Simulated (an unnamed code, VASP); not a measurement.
This is a calculation of KI for VASP 6.6.1.

The input INCAR:

```
SYSTEM = KI
  PREC = Accurate
  ENCUT = 600
  EDIFF = 1E-7
  ISMEAR = -1
  SIGMA = 0.05
  LREAL = .FALSE.
  LASPH = .TRUE.
  NELM = 100
  ALGO = Normal
  ISIF = 3
  LWAVE = .FALSE.
  LCHARG = .FALSE.
  GGA = PE
  IBRION = 2
  NSW = 80
  EDIFFG = -0.02
```

KPOINTS

```
Automatic mesh
0
G
  7 7 7
  0 0 0
```

Contents of POSCAR:

```
KI
1.0
    0.0000000000      3.5327750000      3.5327750000
    3.5327750000      0.0000000000      3.5327750000
    3.5327750000      3.5327750000      0.0000000000
I K
1 1
Direct
    0.5000000000      0.5000000000      0.5000000000
    0.0000000000      0.0000000000      0.0000000000
```

Potentials or basis: VASP PAW PBE potentials, release 64 (I, K_sv).

Launch:

```bash
$ cat potpaw_PBE.64/I/POTCAR potpaw_PBE.64/K_sv/POTCAR > POTCAR
$ mpirun -np 1 vasp_std > vasp.out
```

Q: Translate it to the unnamed code. Potentials there: all-electron LAPW, scalar-relativistic.

A: As run (the cutoff follows the program's own potentials):

Contents of input.yaml:

```yaml
crystal:
  lattice:
    - [0.0, 3.532775, 3.532775]
    - [3.532775, 0.0, 3.532775]
    - [3.532775, 3.532775, 0.0]
  atoms:
    - { symbol: I, position: [0.5, 0.5, 0.5] }
    - { symbol: K, position: [0.0, 0.0, 0.0] }
kpoints:
  mp_grid: { grid: [7, 7, 7] }
scf:
  occupations: { method: fermi_dirac, width: 0.05 }
hamiltonian:
  xc: pbe
  pseudopotentials: { kind: all_electron, lapw: { basis_error: 0.001 } }
output:
  forces: true
  stress: true
relax:
  f_tol: 0.02
  max_steps: 60
  cell: {}
```

Potentials or basis: all-electron LAPW, scalar-relativistic.

The run is started by

```console
$ dft run input.yaml --threads 1 --pin off --max-ram 3072MiB --backend cpu --events-out ev --progress --plain --runs-dir out
```

Both were run:

|  | VASP | unnamed code | unnamed code less VASP |
| --- | --- | --- | --- |
| relaxed volume (Å³/atom) | 46.61 | 46.20 | -0.415 |
| relaxed length of the cell vector where the two differ most in proportion (Å) | 5.090 | 5.074 | -0.0151 |

The unnamed code ran all-electron here, and VASP with PAW potentials.

Spin-orbit coupling is off throughout.

How long it took:

|  | VASP | unnamed code |
| --- | --- | --- |
| wall time | not given | 7.2 s |
| run on | 1 core | 1 thread |
| processor | Intel Xeon Platinum 8559C (Emerald Rapids) | Arm Neoverse V2 |
| launch command | `mpirun -np 1 vasp_std > vasp.out` | `dft run input.yaml --threads 1 --pin off --max-ram 3072MiB --backend cpu --events-out ev --progress --plain --runs-dir out` |

Each run was timed once on a shared host, so it is rough. The unnamed code's time covers its whole relaxation, of 4 steps. The unnamed code was a development build. These times show the scale of the cost.
